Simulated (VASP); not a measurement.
A run of VASP 6.6.1 is set up as follows.

Contents of INCAR:

```
PREC     = Accurate       # precision mode
ENCUT    = 520            # plane-wave cutoff, eV
EDIFF    = 1E-6           # SCF threshold, eV
ISMEAR   = 0              # smearing method
SIGMA    = 0.1            # smearing width, eV
LREAL    = Auto         
LASPH    = T              # aspherical terms in the spheres
NELM     = 100            # most SCF steps
ALGO     = Normal         # electronic algorithm
ISIF     = 2              # what is computed and relaxed
LWAVE    = F              # write WAVECAR
LCHARG   = F              # write CHGCAR
GGA      = PS             # functional
NBANDS   = 67             # bands
```

The input KPOINTS:

```
Automatic mesh
0
Gamma
  2 3 3
```

File POSCAR:

```
NaZr2AgS11
1.0
    9.4843055700     -0.0063202400     -0.0564659600
   -0.8026782400      6.7943189200      0.0827626700
   -2.6404374700     -2.1887803100      6.1887954200
S Na Zr Ag
11 1 2 1
Direct
    0.3655875316      0.7637684400      0.5994232292
    0.6211388504      0.2407594014      0.3868352641
    0.0382879200      0.3503117615      0.3756031780
    1.0101912448      0.6745633766      0.6496632187
    0.4926331453      0.5052844444      0.9883920696
    0.2984175173      0.2234731684      0.5257128366
    0.6903523260      0.7818201999      0.4925257134
    0.1267048367      0.2493910782      0.8604311303
    0.9017317655      0.7431123149      0.1612852135
    0.7067025002      0.2028322782      0.9396967099
    0.2900522576      0.7801026805      0.0653296273
    1.0226497818      1.0038774732     -0.0147011934
    0.2317720965      0.5149669057      0.7417553637
    0.7542371244      0.5105055947      0.2687984986
    0.5047260350      0.9880527139      0.4935453109
```

Potentials or basis: VASP PAW PBE potentials, release 64 (S, Na_pv, Zr_sv, Ag).

The run is started by

```sh
$ cat potpaw_PBE.64/S/POTCAR potpaw_PBE.64/Na_pv/POTCAR potpaw_PBE.64/Zr_sv/POTCAR potpaw_PBE.64/Ag/POTCAR > POTCAR
$ mpirun -np 1 vasp_std > vasp.out
```

Task: Predict the pressure.

Result: -1.2 GPa.

Task: Estimate the band gap on the k mesh.

Result: Zero (bands 54 and 55 overlap by 0.12 eV).

Task: What does it give for the largest force?

Result: 1.676 eV/Å.

Stress tensor (GPa, compression positive):
```
-1.60 -0.49 -0.01
-0.49 -2.00  0.72
-0.01  0.72  0.06
```

Caveat: the k points lie up to 0.37 Å⁻¹ apart; the PAW data sets were made with another functional, which shifts forces and pressure a little.

Timing: the PBEsol single point behind this (15 atoms in its input) took 12 min (wall time) on one MPI rank of Intel Xeon Platinum 8488C (Sapphire Rapids). The host was shared with other jobs, which can slow a run.
